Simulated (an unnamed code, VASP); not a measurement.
**Two plane-wave programs on Sb2Se3**

```
Sb Se
1.0
     4.09982    0.00000    0.00000
    -2.04991    3.55054    0.00000
     0.00000    0.00000   10.33762
Sb Se
2 3
Direct
  0.33333 0.66667 0.18251
  0.66667 0.33333 0.81749
  0.66667 0.33333 0.32743
  0.33333 0.66667 0.67257
  0.00000 0.00000 0.00000
```

Alike in both runs: task relaxation of cell and atoms; functional PBE; k mesh 12 × 12 × 4; occupations gaussian, width 0.02 eV; no spin polarisation.

```csv
,VASP,unnamed code
version,VASP 6.6.1,unnamed code
potentials or method,"VASP PAW PBE potentials, release 64 (Sb, Se)","scalar-relativistic, plane waves, PAW"
plane-wave cutoff (eV),500,420
valence electrons in the cell,28,78
```

The unnamed code gave:

| Property | Result |
| --- | --- |
| gap on the k mesh at the Fermi level, each at its own relaxed structure (eV) | 0.43 |
| relaxed volume (Å³/atom) | 30.31 |
| relaxed length of the cell vector where the two differ most in proportion (Å) | 10.564 |

**Question.** Estimate VASP's values.

**Answer.** gap on the k mesh at the Fermi level, each at its own relaxed structure (eV): 0.41; relaxed volume (Å³/atom): 30.02; relaxed length of the cell vector where the two differ most in proportion (Å): 10.469.

VASP's potentials hold 28 valence electrons a cell and the unnamed code's 78, so a difference there can come from the potentials and not from the codes.

Spin-orbit coupling is off throughout.

Time and hardware:

|  | VASP | unnamed code |
| --- | --- | --- |
| wall time | not given | 111 s |
| run on | 1 core | 1 thread |
| processor | Intel Xeon Platinum 8259CL (Skylake/Cascade Lake) | Intel Xeon 6975P-C (Granite Rapids) |
| launch command | `mpirun -np 1 vasp_std > vasp.out` | `dft run input.yaml --threads 1 --pin off --max-ram 2560MiB --backend cpu --events-out ev --progress --plain --runs-dir out` |

Each time is that of a single run on a host shared with other jobs, which can slow it. The unnamed code's time covers its whole relaxation, of 8 steps. The unnamed code was a development build.
